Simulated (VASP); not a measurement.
Set up this calculation in VASP 6.6.1, as the native input.

* Task: relaxation of cell and atoms
* Functional: PBE
* Potentials or basis: VASP PAW PBE potentials, release 64 (Mg, Zn, O)
* Cutoff: 600 eV
* k mesh: 10 × 10 × 10
* Occupations: gaussian, width 0.02 eV
* Spin: no spin polarisation
* Dipole correction: no
* Further INCAR settings: ALGO = Normal; EDIFF = 1e-07; IBRION = 2; EDIFFG = -0.01; NSW = 100; ISIF = 3

The structure of Mg2ZnO3 lies in POSCAR:

```
Mg2ZnO3
1.0
   -1.5146075817      2.1392759636      4.5369893015
    1.5146075817     -2.1392759636      4.5369893015
    1.5146075817      2.1392759636     -4.5369893015
Mg Zn O
2 1 3
Direct
    0.1656001359      0.1656001359      0.0000000000
    0.8343998641      0.8343998641      0.0000000000
    0.5000000000      0.5000000000      0.0000000000
    0.0000000000      0.5000000000      0.5000000000
    0.6710223321      0.1710223321      0.5000000000
    0.3289776679      0.8289776679      0.5000000000
```

The input as run:

INCAR

```
ALGO     = Normal         # electronic algorithm
EDIFF    = 1E-7           # SCF threshold, eV
EDIFFG   = -0.01          # ionic threshold
ENCUT    = 600            # plane-wave cutoff, eV
GGA      = PE             # functional
IBRION   = 2              # ionic algorithm
ISIF     = 3              # what is computed and relaxed
ISMEAR   = 0              # smearing method
LASPH    = True           # aspherical terms in the spheres
LCHARG   = False          # write CHGCAR
LREAL    = False          # projectors in reciprocal space
LWAVE    = False          # write WAVECAR
NELM     = 60             # most SCF steps
NSW      = 100            # ionic steps
PREC     = Accurate       # precision mode
SIGMA    = 0.02           # smearing width, eV
```

KPOINTS

```
k-points
0
Gamma
  10 10 10
```

Potentials or basis: VASP PAW PBE potentials, release 64 (Mg, Zn, O).

Launch:

```sh
$ cat potpaw_PBE.64/Mg/POTCAR potpaw_PBE.64/Zn/POTCAR potpaw_PBE.64/O/POTCAR > POTCAR
$ mpirun -np 1 vasp_std > vasp.out
```

Results of the run:

The relaxed volume is 9.77 Å³/atom and the relaxed cell is a = 5.235 Å, b = 5.235 Å, c = 5.235 Å, α = 146.39°, β = 131.83°, γ = 60.02°. The space group after relaxing (to 0.05 Å) is Immm (No. 71) and the energy gained by relaxing is 0.1 meV/atom. The ionic steps are 4. The pressure after relaxing is 0.0 GPa and the band gap on the k mesh is 2.69 eV, indirect (least direct gap 3.31 eV).

It took 6.4 min on 1 thread of Intel(R) Xeon(R) 6975P-C (Granite Rapids) (shared host), peak memory 0.48 GiB.
